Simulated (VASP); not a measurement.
Set up this calculation in VASP 6.6.1, as the native input.

```
Task                   : single point
Functional             : LDA
Potentials or basis    : VASP PAW LDA potentials, release 64 (Mg, S)
Cutoff                 : 600 eV
k mesh                 : 6 × 6 × 6
Occupations            : gaussian, width 0.01 eV
Spin                   : no spin polarisation
Dipole correction      : no
Further INCAR settings : ALGO = Normal; EDIFF = 1e-06; NBANDS = 11
```

The structure of MgS lies in POSCAR:

```
MgS
1.0
    0.0000000000      2.7689601505      2.7689601505
    2.7689601505      0.0000000000      2.7689601505
    2.7689601505      2.7689601505      0.0000000000
Mg S
1 1
Direct
    0.0000000000      0.0000000000      0.0000000000
    0.2500000000      0.2500000000      0.2500000000
```

These files were run (other wordings do the same):

INCAR

```
SYSTEM = MgS
  PREC = Accurate
  ENCUT = 600
  EDIFF = 1E-6
  ISMEAR = 0
  SIGMA = 0.01
  LREAL = .FALSE.
  LASPH = .TRUE.
  NELM = 120
  ALGO = Normal
  ISIF = 2
  LWAVE = .FALSE.
  LCHARG = .FALSE.
  NBANDS = 11
  GGA_COMPAT = .FALSE.
```

KPOINTS

```
Automatic mesh
0
G
  6 6 6
  0 0 0
```

Potentials or basis: VASP PAW LDA potentials, release 64 (Mg, S).

The run is started by

```bash
$ cat potpaw_LDA.64/Mg/POTCAR potpaw_LDA.64/S/POTCAR > POTCAR
$ mpirun -np 1 vasp_std > vasp.out
```

Results of the run:

```yaml
Pressure: 1.7 GPa
Band_gap_on_the_k_mesh: 3.53 eV
```

Run time: 7 s on 1 thread of Intel Xeon 8481C (shared host), peak memory 0.15 GiB.
